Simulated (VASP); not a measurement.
# InAs in VASP: a series of runs

Runs on InAs. Level: PBE+D3(BJ). Tasks: single point.

All numbers are computed with VASP 6.6.1; they aren't measurements. Logs are shortened: lines on timing, memory, paths and dates and some standing lists are left out, and cuts for length are marked.

## (1) The cell of the first run

The cell holds a slab with vacuum, 4 atoms: a = 4.335 Å, b = 4.335 Å, c = 18.839 Å, α = 90.00°, β = 90.00°, γ = 120.00°.

## (2) Single point, PBE+D3(BJ) (layers slid over each other)

INCAR

```
PREC     = Accurate       # precision mode
ENCUT    = 400            # plane-wave cutoff, eV
EDIFF    = 1E-6           # SCF threshold, eV
ISMEAR   = 0              # smearing method
SIGMA    = 0.05           # smearing width, eV
LREAL    = False          # projectors in reciprocal space
LASPH    = True           # aspherical terms in the spheres
NELM     = 120            # most SCF steps
ALGO     = Normal         # electronic algorithm
ISIF     = 2              # what is computed and relaxed
LWAVE    = False          # write WAVECAR
LCHARG   = False          # write CHGCAR
LDIPOL   = True         
IDIPOL   = 3            
DIPOL    = 0.5 0.5 0.388
GGA      = PE             # functional
IVDW     = 12             # dispersion correction
NBANDS   = 26             # bands
GGA_COMPAT= False        
NELMDL   = -8
```

KPOINTS

```
Automatic mesh
0
Gamma
  6 6 1
```

POSCAR

```
InAs
1.0
    4.3353547912      0.0000000000      0.0000000000
   -2.1676773956      3.7545273836      0.0000000000
    0.0000000000      0.0000000000     18.8390652132
In As
2 2
Direct
    0.3333333333      0.6666666667      0.2744049425
    1.5555555556      0.7777777778      0.5376628351
    0.6666666667      0.3333333333      0.2388653550
    1.2222222222      1.1111111111      0.5021232476
```

Potentials or basis: VASP PAW PBE potentials, release 64 (In_d, As).

Command:

```bash
cat potpaw_PBE.64/In_d/POTCAR potpaw_PBE.64/As/POTCAR > POTCAR
mpirun -np 1 vasp_std > vasp.out
```

OUTCAR:

```text
PREC = Accurate
   ENCUT = 400
   EDIFF = 1E-6
   ISMEAR = 0
   LREAL = False
   LASPH = True
   NELM = 120
   ISIF = 2
   GGA = PE
   IVDW = 12
   NELMDL = -8
 IVDW          = 12

 ion  position               nearest neighbor table
   1  0.333  0.667  0.274-   3 2.59   3 2.59   3 2.59
   2  0.556  0.778  0.538-   4 2.59   4 2.59   4 2.59
   3  0.667  0.333  0.239-   1 2.59   1 2.59   1 2.59
   4  0.222  0.111  0.502-   2 2.59   2 2.59   2 2.59

  LATTYP: Found a hexagonal cell.
 ALAT       =     4.3353547912
 C/A-ratio  =     4.3454494777

  Lattice vectors:

 A1 = (   4.3353547912,   0.0000000000,   0.0000000000)
 A2 = (  -2.1676773956,   3.7545273836,   0.0000000000)
 A3 = (   0.0000000000,   0.0000000000,  18.8390652132)

Analysis of symmetry for initial positions (statically):
=====================================================================
 Subroutine PRICEL returns:
 Original cell was already a primitive cell.

 Routine SETGRP: Setting up the symmetry group for a
 hexagonal supercell.

 Subroutine GETGRP returns: Found  2 space group operations
 (whereof  2 operations were pure point group operations)
 out of a pool of 24 trial point group operations.

The static configuration has the point symmetry C_1h.

Analysis of symmetry for dynamics (positions and initial velocities):
=====================================================================
 Subroutine PRICEL returns:
 Original cell was already a primitive cell.

 Routine SETGRP: Setting up the symmetry group for a
 hexagonal supercell.

 Subroutine GETGRP returns: Found  2 space group operations
 (whereof  2 operations were pure point group operations)
 out of a pool of 24 trial point group operations.

The dynamic configuration has the point symmetry C_1h.

 Subroutine INISYM returns: Found  2 space group operations
 (whereof  2 operations are pure point group operations),
 and found     1 'primitive' translations

----------------------------------------------------------------------------------------

                                     Primitive cell

  volume of cell :     306.6474

  direct lattice vectors                    reciprocal lattice vectors
     4.335354791  0.000000000  0.000000000     0.230661629  0.133172554  0.000000000
    -2.167677396  3.754527384  0.000000000     0.000000000  0.266345108  0.000000000
     0.000000000  0.000000000 18.839065213     0.000000000  0.000000000  0.053081190

  length of vectors
     4.335354791  4.335354791 18.839065213     0.266345108  0.266345108  0.053081190

  position of ions in fractional coordinates (direct lattice)
     0.333333333  0.666666667  0.274404942
     0.555555556  0.777777778  0.537662835
     0.666666667  0.333333333  0.238865355
     0.222222222  0.111111111  0.502123248

  ion indices of the primitive-cell ions
   primitive index   ion index
                 1           1
                 2           2
                 3           3
                 4           4

----------------------------------------------------------------------------------------

 KPOINTS: Automatic mesh

Automatic generation of k-mesh.
 Grid dimensions read from file:
 generate k-points for:    6    6    1

 Generating k-lattice:

  Cartesian coordinates                     Fractional coordinates (reciprocal lattice)
     0.038443605  0.022195426  0.000000000     0.166666667 -0.000000000  0.000000000
     0.000000000  0.044390851  0.000000000     0.000000000  0.166666667  0.000000000
     0.000000000  0.000000000  0.053081190     0.000000000  0.000000000  1.000000000

  Length of vectors
     0.044390851  0.044390851  0.053081190

  Shift w.r.t. Gamma in fractional coordinates (k-lattice)
     0.000000000  0.000000000  0.000000000

 Subroutine IBZKPT returns following result:
 ===========================================

 Found     13 irreducible k-points:

 Following reciprocal coordinates:
            Coordinates               Weight
  0.000000  0.000000  0.000000      1.000000
  0.166667  0.000000  0.000000      2.000000
  0.000000  0.166667  0.000000      4.000000
  0.333333  0.000000  0.000000      2.000000
  0.000000  0.333333  0.000000      4.000000
  0.500000  0.000000  0.000000      1.000000
  0.000000  0.500000  0.000000      2.000000
  0.166667  0.166667  0.000000      4.000000
 -0.166667  0.333333  0.000000      2.000000
  0.333333  0.166667  0.000000      4.000000
 -0.166667  0.500000  0.000000      4.000000
  0.500000  0.333333  0.000000      4.000000
  0.333333  0.333333  0.000000      2.000000
   k-points           NKPTS =     13   k-points in BZ     NKDIM =     13   number of bands    NBANDS=     26
   number of dos      NEDOS =    301   number of ions     NIONS =      4
   total plane-waves  NPLWV =  98784
   dimension x,y,z NGX =    28 NGY =   28 NGZ =  126
   dimension x,y,z NGXF=    56 NGYF=   56 NGZF=  252
   ions per type =               2   2
   NGX,Y,Z   is equivalent  to a cutoff of  10.74, 10.74, 11.12 a.u.
   NGXF,Y,Z  is equivalent  to a cutoff of  21.47, 21.47, 22.24 a.u.
 SYSTEM =  unknown system
   PREC   = accura    normal or accurate (medium, high low for compatibility)
   ISTART =      0    job   : 0-new  1-cont  2-samecut
   ICHARG =      2    charge: 1-file 2-atom 10-const
   ISPIN  =      1    spin polarized calculation?
   LNONCOLLINEAR =      F non collinear calculations
   LSORBIT =      F    spin-orbit coupling
   LASPH  =      T    aspherical Exc in radial PAW
   ENCUT  =  400.0 eV  29.40 Ry    5.42 a.u.   7.07  7.07 30.72*2*pi/ulx,y,z
   NELM   =    120;   NELMIN=  2; NELMDL= -8     # of ELM steps
   EDIFF  = 0.1E-05   stopping-criterion for ELM
   LREAL  =      F    real-space projection
   EDIFFG = 0.1E-04   stopping-criterion for IOM
   NSW    =      0    number of steps for IOM
   IBRION =     -1    ionic relax: 0-MD 1-quasi-New 2-CG
   NFREE  =      0    steps in history (QN), initial steepest desc. (CG)
   ISIF   =      2    stress and relaxation
   ISYM   =      2    0-nonsym 1-usesym 2-fastsym
   POTIM  = 0.5000    time-step for ionic-motion
   TEBEG  =    0.0;   TEEND  =   0.0 temperature during run
   PSTRESS=    0.0 pullay stress
   NELECT =      36.0000    total number of electrons
   NUPDOWN=      -1.0000    fix difference up-down
   EMIN   =  10.00;   EMAX   =-10.00  energy-range for DOS
   EFERMI =   0.00;   METHOD = LEGACY
   ISMEAR =     0;   SIGMA  =   0.05  broadening in eV -4-tet -1-fermi 0-gaus
   EFERMI_NEDOS =   21; number of points for ismear=-14 and -15
   IALGO  =     38    algorithm
   IMIX   =      4    mixing-type and parameters
     AMIX     =   0.40;   BMIX     =  1.00
     AMIX_MAG =   1.60;   BMIX_MAG =  1.00
  volume/ion in A,a.u.               =      76.66       517.34
  Fermi-wavevector in a.u.,A,eV,Ry     =   0.801609  1.514821  8.742790  0.642577
  Thomas-Fermi vector in A             =   1.909129
   LORBIT       =      0    0 simple, 1 ext, 2 COOP (PROOUT), +10 PAW based schemes
   GGA     = PE    functional components
   LHFCALC =     F    Hartree Fock is set to
   AEXX    =    0.0000 exact exchange contribution
   IVDW    =    12    specifies the selected vdW correction
   LEPSILON=     F    determine dielectric tensor
   LRPA    =     F    only Hartree local field effects (RPA)
 non-spin polarized calculation
 Gauss-broadening in eV      SIGMA  =   0.05
  energy-cutoff  :      400.00
  volume of cell :      306.65
 maximum number of plane-waves:      5613
   NGX = 15   NGY = 15   NGZ = 61

 number of electron      35.9999991 magnetization

 dipolmoment           0.000000      0.000000     -0.153873 electrons x Angstroem

 Free energy of the ion-electron system (eV)
  ---------------------------------------------------
  ext. energy  EPLUGINS =         0.00000000
  ---------------------------------------------------
  free energy    TOTEN  =       -13.82886135 eV

  energy without entropy =      -13.82802974  energy(sigma->0) =      -13.82844555

 E-fermi :  -1.3146     XC(G=0):  -4.2334

 val. band max:       -1.3724454983   @ k =   0.0000   0.0000   0.0000
 cond. band min:      -1.2712644648   @ k =   0.0000   0.0000   0.0000
 fundamental gap:      0.1011810335
 Fermi energy:        -1.3145732204

 k-point     1 :       0.0000    0.0000    0.0000
  band No.  band energies     occupation
      1     -16.2153      2.00000
      2     -16.1012      2.00000
      3     -16.1011      2.00000
      4     -16.0156      2.00000
      5     -16.0152      2.00000
      6     -15.4598      2.00000
[... 18 lines left out ...]
     25       2.9840      0.00000
     26       3.6216      0.00000

 k-point     2 :       0.1667    0.0000    0.0000
  band No.  band energies     occupation
      1     -16.2112      2.00000
      2     -16.1105      2.00000
      3     -16.0965      2.00000
      4     -16.0194      2.00000
      5     -16.0069      2.00000
      6     -15.4558      2.00000
[... 18 lines left out ...]
     25       3.4240      0.00000
     26       3.6418      0.00000

 k-point     3 :       0.0000    0.1667    0.0000
  band No.  band energies     occupation
      1     -16.2111      2.00000
      2     -16.1104      2.00000
      3     -16.0965      2.00000
      4     -16.0197      2.00000
      5     -16.0067      2.00000
      6     -15.4557      2.00000
[... 253 lines left out ...]
 k-point    12 :       0.5000    0.3333    0.0000
  band No.  band energies     occupation
      1     -16.2142      2.00000
      2     -16.1181      2.00000
      3     -16.0919      2.00000
      4     -16.0279      2.00000
      5     -15.9801      2.00000
      6     -15.4590      2.00000
[... 18 lines left out ...]
     25       4.4689      0.00000
     26       4.8475      0.00000

 k-point    13 :       0.3333    0.3333    0.0000
  band No.  band energies     occupation
      1     -16.2097      2.00000
      2     -16.1184      2.00000
      3     -16.0943      2.00000
      4     -16.0260      2.00000
      5     -15.9824      2.00000
      6     -15.4546      2.00000
[... 18 lines left out ...]
     25       4.3683      0.00000
     26       4.7891      0.00000

------------------------ aborting loop because EDIFF is reached ----------------------------------------

 vacuum level on the upper side and lower side of the slab       (xc-potential included)        -0.834         0.821

 Edisp (eV)   -0.67464

 E8    (eV) :    -0.3193

  FORCE on cell =-STRESS in cart. coord.  units (eV):
  Direction    XX          YY          ZZ          XY          YZ          ZX
  --------------------------------------------------------------------------------------
  -------------------------------------------------------------------------------------
  Total      -0.03557    -0.06128    -0.56394     0.02226    -0.00637    -0.01104
  in kB      -0.18586    -0.32015    -2.94649     0.11630    -0.03330    -0.05768
  external pressure =       -1.15 kB  Pullay stress =        0.00 kB

 VOLUME and BASIS-vectors are now :
 -----------------------------------------------------------------------------
  energy-cutoff  :      400.00
  volume of cell :      306.65
      direct lattice vectors                 reciprocal lattice vectors
     4.335354791  0.000000000  0.000000000     0.230661629  0.133172554  0.000000000
    -2.167677396  3.754527384  0.000000000     0.000000000  0.266345108  0.000000000
     0.000000000  0.000000000 18.839065213     0.000000000  0.000000000  0.053081190

 POSITION                                       TOTAL-FORCE (eV/Angst)
 -----------------------------------------------------------------------------------
     -0.00000      2.50302      5.16953        -0.009177     -0.005298      0.117204
      0.72256      2.92019     10.12907         0.010523      0.006075     -0.022462
      2.16768      1.25151      4.50000         0.011784      0.006803     -0.000800
      0.72256      0.41717      9.45953        -0.013129     -0.007580     -0.093942
 -----------------------------------------------------------------------------------
    total drift:                               -0.000632     -0.000364     -0.001068

  FREE ENERGIE OF THE ION-ELECTRON SYSTEM (eV)
  ---------------------------------------------------
  free  energy   TOTEN  =       -14.5035027493 eV

  energy  without entropy=      -14.5026711440  energy(sigma->0) =      -14.50308695

 vacuum level on the upper side and lower side of the slab         2.306         4.030
```

Wall time 2.1 min (1 thread of Intel Xeon 8481C, shared host); peak memory 0.34 GiB.

What came out:

* Free energy: -14.5035 eV
* Largest force: 0.118 eV/Å
* Band gap on the k mesh: 0.10 eV
* Dispersion energy per atom: -0.169 eV

Forces in eV/Å, atoms in the order of the input:
```
In  -0.009 -0.005  0.117
In   0.011  0.006 -0.022
As   0.012  0.007 -0.001
As  -0.013 -0.008 -0.094
```

Levels at points of the mesh, in eV from the valence-band top:
```
           k point  band 15  band 16  band 17  band 18  band 19  band 20  band 21  band 22
(0.00, 0.00, 0.00)    -0.77    -0.76     0.00     0.00     0.10     0.85     2.41     3.75
(0.50, 0.00, 0.00)    -2.00    -1.27    -1.24    -0.45     0.90     1.62     2.08     2.80
(0.00, 0.50, 0.00)    -2.00    -1.27    -1.22    -0.48     0.93     1.62     2.05     2.78
```

Caveat: the cell differs from its parent crystal (layers slid over each other); semilocal functionals underestimate gaps, and a narrow one can read as zero; spin-orbit coupling is left out, which moves the levels of the heavy elements.

(Part 1 of 2 ends here.)
